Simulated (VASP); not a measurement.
# Mg (P6_3/mmc) in VASP: notebook

Mg is run at these levels: PBE; tasks: single point.

All numbers are computed with VASP 6.6.1; they aren't measurements. Logs are shortened: lines on timing, memory, paths and dates and some standing lists are left out, and cuts for length are marked.

## Step 1: The cell of the first run

The structure is hexagonal, space group P6_3/mmc (No. 194). The conventional cell has a = 2.816 Å, b = 2.816 Å, c = 4.532 Å, α = 90.00°, β = 90.00°, γ = 120.00°. Within 3.7 Å of Mg (site symmetry -6m2) lie 12 Mg at 2.79 to 2.82 Å.

## Step 2: Single point, PBE

Input file INCAR:

```
PREC = Accurate
ENCUT = 600
EDIFF = 1E-6
ISMEAR = -1
SIGMA = 0.05
LREAL = F
LASPH = T
NELM = 120
ALGO = Normal
ISIF = 2
LWAVE = F
LCHARG = T
GGA = PE
LELF = T
LVHAR = T
NBANDS = 9
GGA_COMPAT = F
```

Input file KPOINTS:

```
regular mesh
0
Gamma
  16 16 9
```

Input file POSCAR:

```
Mg
1.0
    2.8159029281      0.0000000000      0.0000000000
   -1.4079514640      2.4386434703      0.0000000000
    0.0000000000      0.0000000000      4.5315278916
Mg
2
Direct
    0.3333333333      0.6666666667      0.2500000000
    0.6666666667      0.3333333333      0.7500000000
```

Potentials or basis: VASP PAW PBE potentials, release 64 (Mg).

On the command line:

```console
$ cat potpaw_PBE.64/Mg/POTCAR > POTCAR
$ mpirun -np 1 vasp_std > vasp.out
```

OUTCAR:

```text
PREC = Accurate
   ENCUT = 600
   EDIFF = 1E-6
   ISMEAR = -1
   LREAL = F
   LASPH = T
   NELM = 120
   ISIF = 2
   GGA = PE

 ion  position               nearest neighbor table
   1  0.333  0.667  0.250-   2 2.79   2 2.79   2 2.79   2 2.79   2 2.79   2 2.79
   2  0.667  0.333  0.750-   1 2.79   1 2.79   1 2.79   1 2.79   1 2.79   1 2.79

  LATTYP: Found a hexagonal cell.
 ALAT       =     2.8159029281
 C/A-ratio  =     1.6092628217

  Lattice vectors:

 A1 = (   2.8159029281,   0.0000000000,   0.0000000000)
 A2 = (  -1.4079514640,   2.4386434703,   0.0000000000)
 A3 = (   0.0000000000,   0.0000000000,   4.5315278916)

Analysis of symmetry for initial positions (statically):
=====================================================================
 Subroutine PRICEL returns:
 Original cell was already a primitive cell.

 Routine SETGRP: Setting up the symmetry group for a
 hexagonal supercell.

 Subroutine GETGRP returns: Found 24 space group operations
 (whereof 12 operations were pure point group operations)
 out of a pool of 24 trial point group operations.

The static configuration has the point symmetry D_3d.
 The point group associated with its full space group is D_6h.

Analysis of symmetry for dynamics (positions and initial velocities):
=====================================================================
 Subroutine PRICEL returns:
 Original cell was already a primitive cell.

 Routine SETGRP: Setting up the symmetry group for a
 hexagonal supercell.

 Subroutine GETGRP returns: Found 24 space group operations
 (whereof 12 operations were pure point group operations)
 out of a pool of 24 trial point group operations.

The dynamic configuration has the point symmetry D_3d.
 The point group associated with its full space group is D_6h.

 Subroutine INISYM returns: Found 24 space group operations
 (whereof 12 operations are pure point group operations),
 and found     1 'primitive' translations

----------------------------------------------------------------------------------------

                                     Primitive cell

  volume of cell :      31.1179

  direct lattice vectors                    reciprocal lattice vectors
     2.815902928  0.000000000  0.000000000     0.355125878  0.205032021  0.000000000
    -1.407951464  2.438643470  0.000000000     0.000000000  0.410064043  0.000000000
     0.000000000  0.000000000  4.531527892     0.000000000  0.000000000  0.220676122

  length of vectors
     2.815902928  2.815902928  4.531527892     0.410064043  0.410064043  0.220676122

  position of ions in fractional coordinates (direct lattice)
     0.333333333  0.666666667  0.250000000
     0.666666667  0.333333333  0.750000000

  ion indices of the primitive-cell ions
   primitive index   ion index
                 1           1
                 2           2

----------------------------------------------------------------------------------------

 KPOINTS: regular mesh

Automatic generation of k-mesh.
 Grid dimensions read from file:
 generate k-points for:   16   16    9

 Generating k-lattice:

  Cartesian coordinates                     Fractional coordinates (reciprocal lattice)
     0.022195367  0.012814501  0.000000000     0.062500000 -0.000000000  0.000000000
     0.000000000  0.025629003  0.000000000     0.000000000  0.062500000  0.000000000
     0.000000000  0.000000000  0.024519569     0.000000000  0.000000000  0.111111111

  Length of vectors
     0.025629003  0.025629003  0.024519569

  Shift w.r.t. Gamma in fractional coordinates (k-lattice)
     0.000000000  0.000000000  0.000000000

 Subroutine IBZKPT returns following result:
 ===========================================

 Found    150 irreducible k-points:

 Following reciprocal coordinates:
            Coordinates               Weight
  0.000000  0.000000  0.000000      1.000000
  0.062500  0.000000  0.000000      6.000000
  0.125000  0.000000  0.000000      6.000000
  0.187500  0.000000  0.000000      6.000000
  0.250000  0.000000  0.000000      6.000000
  0.312500  0.000000  0.000000      6.000000
[... 16 lines left out ...]
  0.187500  0.187500  0.000000      6.000000
  0.250000  0.187500  0.000000     12.000000
 [... further k-points ...]
   k-points           NKPTS =    150   k-points in BZ     NKDIM =    150   number of bands    NBANDS=      9
   number of dos      NEDOS =    301   number of ions     NIONS =      2
   total plane-waves  NPLWV =  20736
   dimension x,y,z NGX =    24 NGY =   24 NGZ =   36
   dimension x,y,z NGXF=    48 NGYF=   48 NGZF=   72
   ions per type =               2
   NGX,Y,Z   is equivalent  to a cutoff of  14.17, 14.17, 13.21 a.u.
   NGXF,Y,Z  is equivalent  to a cutoff of  28.34, 28.34, 26.41 a.u.
 SYSTEM =  unknown system
   PREC   = accura    normal or accurate (medium, high low for compatibility)
   ISTART =      0    job   : 0-new  1-cont  2-samecut
   ICHARG =      2    charge: 1-file 2-atom 10-const
   ISPIN  =      1    spin polarized calculation?
   LNONCOLLINEAR =      F non collinear calculations
   LSORBIT =      F    spin-orbit coupling
   LASPH  =      T    aspherical Exc in radial PAW
   ENCUT  =  600.0 eV  44.10 Ry    6.64 a.u.   5.62  5.62  9.05*2*pi/ulx,y,z
   NELM   =    120;   NELMIN=  2; NELMDL= -5     # of ELM steps
   EDIFF  = 0.1E-05   stopping-criterion for ELM
   LREAL  =      F    real-space projection
   EDIFFG = 0.1E-04   stopping-criterion for IOM
   NSW    =      0    number of steps for IOM
   IBRION =     -1    ionic relax: 0-MD 1-quasi-New 2-CG
   NFREE  =      0    steps in history (QN), initial steepest desc. (CG)
   ISIF   =      2    stress and relaxation
   ISYM   =      2    0-nonsym 1-usesym 2-fastsym
   POTIM  = 0.5000    time-step for ionic-motion
   TEBEG  =    0.0;   TEEND  =   0.0 temperature during run
   PSTRESS=    0.0 pullay stress
   NELECT =       4.0000    total number of electrons
   NUPDOWN=      -1.0000    fix difference up-down
   EMIN   =  10.00;   EMAX   =-10.00  energy-range for DOS
   EFERMI =   0.00;   METHOD = LEGACY
   ISMEAR =    -1;   SIGMA  =   0.05  broadening in eV -4-tet -1-fermi 0-gaus
   EFERMI_NEDOS =   21; number of points for ismear=-14 and -15
   IALGO  =     38    algorithm
   IMIX   =      4    mixing-type and parameters
     AMIX     =   0.40;   BMIX     =  1.00
     AMIX_MAG =   1.60;   BMIX_MAG =  1.00
  volume/ion in A,a.u.               =      15.56       105.00
  Fermi-wavevector in a.u.,A,eV,Ry     =   0.826212  1.561313  9.287685  0.682626
  Thomas-Fermi vector in A             =   1.938204
   LORBIT       =      0    0 simple, 1 ext, 2 COOP (PROOUT), +10 PAW based schemes
   GGA     = PE    functional components
   LHFCALC =     F    Hartree Fock is set to
   AEXX    =    0.0000 exact exchange contribution
   IVDW    =     0    specifies the selected vdW correction
   LEPSILON=     F    determine dielectric tensor
   LRPA    =     F    only Hartree local field effects (RPA)
 non-spin polarized calculation
  energy-cutoff  :      600.00
  volume of cell :       31.12
 maximum number of plane-waves:      1087
 NGX is ok and might be reduce to    24

 number of electron       4.0000000 magnetization

 Free energy of the ion-electron system (eV)
  ---------------------------------------------------
  ext. energy  EPLUGINS =         0.00000000
  ---------------------------------------------------
  free energy    TOTEN  =        -2.00754344 eV

  energy without entropy =       -2.00067291  energy(sigma->0) =       -2.00410817

 E-fermi :   5.0177     XC(G=0):  -9.7863

 val. band max:        5.0139617979   @ k =   0.3125   0.3125   0.2222
 cond. band min:       5.0273959381   @ k =   0.1875   0.0625   0.0000
 fundamental gap:      0.0134341401
 Fermi energy:         5.0176773391

 k-point     1 :       0.0000    0.0000    0.0000
  band No.  band energies     occupation
      1      -3.7469      2.00000
      2       2.7618      2.00000
      3       3.8900      2.00000
      4      18.2785      0.00000
      5      18.2785      0.00000
      6      19.2672      0.00000
      7      19.2672      0.00000
      8      19.3768      0.00000
      9      22.3234      0.00000

 k-point     2 :       0.0625    0.0000    0.0000
  band No.  band energies     occupation
      1      -3.6474      2.00000
      2       2.8468      2.00000
      3       3.9825      2.00000
      4      16.5210      0.00000
      5      17.6109      0.00000
      6      18.5413      0.00000
      7      20.0141      0.00000
      8      20.4078      0.00000
      9      22.0877      0.00000

 k-point     3 :       0.1250    0.0000    0.0000
  band No.  band energies     occupation
      1      -3.3499      2.00000
      2       3.1020      2.00000
      3       4.2558      2.00000
      4      14.2161      0.00000
      5      16.7279      0.00000
      6      17.2394      0.00000
      7      19.8246      0.00000
      8      20.8888      0.00000
      9      21.0506      0.00000

 k-point     4 :       0.1875    0.0000    0.0000
  band No.  band energies     occupation
      1      -2.8571      2.00000
      2       3.5285      2.00000
      3       4.6946      1.99688
      4      11.9797      0.00000
      5      15.8973      0.00000
      6      15.9506      0.00000
      7      17.5245      0.00000
      8      20.5467      0.00000
      9      20.8113      0.00000
[... 205 lines left out ...]
 k-point    22 :       0.4375    0.1250    0.0000
  band No.  band energies     occupation
      1       2.3995      2.00000
      2       2.7796      2.00000
      3       8.4508      0.00000
      4       8.6118      0.00000
      5       8.6569      0.00000
      6       9.9041      0.00000
      7      13.2018      0.00000
      8      15.5779      0.00000
      9      18.4791      0.00000

 k-point    23 :       0.1875    0.1875    0.0000
  band No.  band energies     occupation
      1      -1.1145      2.00000
      2       5.0734      0.49439
      3       5.9985      0.00000
      4       8.7794      0.00000
      5      10.3948      0.00000
      6      14.6915      0.00000
      7      15.1254      0.00000
      8      16.5103      0.00000
      9      18.2097      0.00000

 k-point    24 :       0.2500    0.1875    0.0000
  band No.  band energies     occupation
      1      -0.1677      2.00000
      2       5.9377      0.00000
      3       6.1915      0.00000
      4       7.5570      0.00000
      5       9.7976      0.00000
      6      12.9458      0.00000
      7      14.3927      0.00000
      8      15.3421      0.00000
      9      17.5204      0.00000

 [... further k-points ...]

------------------------ aborting loop because EDIFF is reached ----------------------------------------

  FORCE on cell =-STRESS in cart. coord.  units (eV):
  Direction    XX          YY          ZZ          XY          YZ          ZX
  --------------------------------------------------------------------------------------
  -------------------------------------------------------------------------------------
  Total        5.8624393      5.8624393      5.8602284      0.0000000      0.0000000      0.0000000
  in kB      301.8410433    301.8410433    301.7272112      0.0000000      0.0000000      0.0000000
  external PRESSURE =     301.8030992 kB  Pullay stress =       0.0000000 kB

 VOLUME and BASIS-vectors are now :
 -----------------------------------------------------------------------------
  energy-cutoff  :      600.00
  volume of cell :       31.12
      direct lattice vectors                 reciprocal lattice vectors
     2.815902928  0.000000000  0.000000000     0.355125878  0.205032021  0.000000000
    -1.407951464  2.438643470  0.000000000     0.000000000  0.410064043  0.000000000
     0.000000000  0.000000000  4.531527892     0.000000000  0.000000000  0.220676122

 POSITION                                       TOTAL-FORCE (eV/Angst)
 -----------------------------------------------------------------------------------
     -0.00000      1.62576      1.13288        -0.000000      0.000000      0.000000
      1.40795      0.81288      3.39865         0.000000     -0.000000      0.000000
 -----------------------------------------------------------------------------------
    total drift:                                0.000000     -0.000000      0.000000

  FREE ENERGIE OF THE ION-ELECTRON SYSTEM (eV)
  ---------------------------------------------------
  free  energy   TOTEN  =        -2.0075434388 eV

  energy  without entropy=       -2.0006729086  energy(sigma->0) =       -2.00410817
```

Run time: 40 s. Hardware: 1 thread of Intel Xeon 8481C, shared host; peak memory 0.19 GiB.

What came out:

| Item | Value |
| --- | --- |
| Free energy | -2.0075 eV |
| Pressure | 30.2 GPa |
| Band gap on the k mesh | zero (bands 2 and 3 overlap by 2.24 eV) |

Levels at points of the mesh, in eV from the Fermi level:
```csv
k point,band 1,band 2,band 3,band 4,band 5
"(0.00, 0.00, 0.00)",-8.76,-2.26,-1.13,13.26,13.26
"(0.50, 0.00, 0.00)",-2.88,-2.51,3.15,3.39,4.60
```

Caveat: the cell stands under pressure.

## Step 3: Single point, PBE

This run uses another cell than the first one, of 16.93 Å³/atom.

Input file INCAR:

```
SYSTEM = Mg
ALGO     = Normal         ! electronic algorithm
EDIFF    = 1E-6           ! SCF threshold, eV
ENCUT    = 600            ! plane-wave cutoff, eV
GGA      = PE             ! functional
GGA_COMPAT= .FALSE.      
ISIF     = 2              ! what is computed and relaxed
ISMEAR   = -1             ! smearing method
LASPH    = .TRUE.         ! aspherical terms in the spheres
LCHARG   = .FALSE.        ! write CHGCAR
LREAL    = .FALSE.        ! projectors in reciprocal space
LWAVE    = .FALSE.        ! write WAVECAR
NBANDS   = 9              ! bands
NELM     = 120            ! most SCF steps
PREC     = Accurate       ! precision mode
SIGMA    = 0.05           ! smearing width, eV
```

Input file KPOINTS:

```
k-points
0
G
  16 16 9
  0 0 0
```

Input file POSCAR:

```
Mg
1.0
    2.8954605972      0.0000000000      0.0000000000
   -1.4477302986      2.5075424328      0.0000000000
    0.0000000000      0.0000000000      4.6630527424
Mg
2
Direct
    0.3333333333      0.6666666667      0.2500000000
    0.6666666667      0.3333333333      0.7500000000
```

Potentials or basis: VASP PAW PBE potentials, release 64 (Mg).

On the command line:

```console
$ cat potpaw_PBE.64/Mg/POTCAR > POTCAR
$ mpirun -np 1 vasp_std > vasp.out
```

Wall time 22 s (1 thread of Intel Xeon 8481C, shared host); peak memory 0.19 GiB.

It converged, with:

* Free energy: -2.4315 eV
* Pressure: 20.0 GPa
* Band gap on the k mesh: zero (bands 2 and 3 overlap by 2.21 eV)

Levels at points of the mesh, in eV from the Fermi level:
```csv
k point,band 1,band 2,band 3,band 4,band 5,band 6,band 7
"(0.00, 0.00, 0.00)",-8.34,-2.13,-1.14,12.72,12.72,13.50,13.50
"(0.50, 0.00, 0.00)",-2.72,-2.43,3.14,3.21,4.34,4.44,8.58
```

Caveat: the cell stands under pressure.

[end of part 1 of 2]

The gap in the log of VASP goes by the Fermi energy; the results here count the filled bands.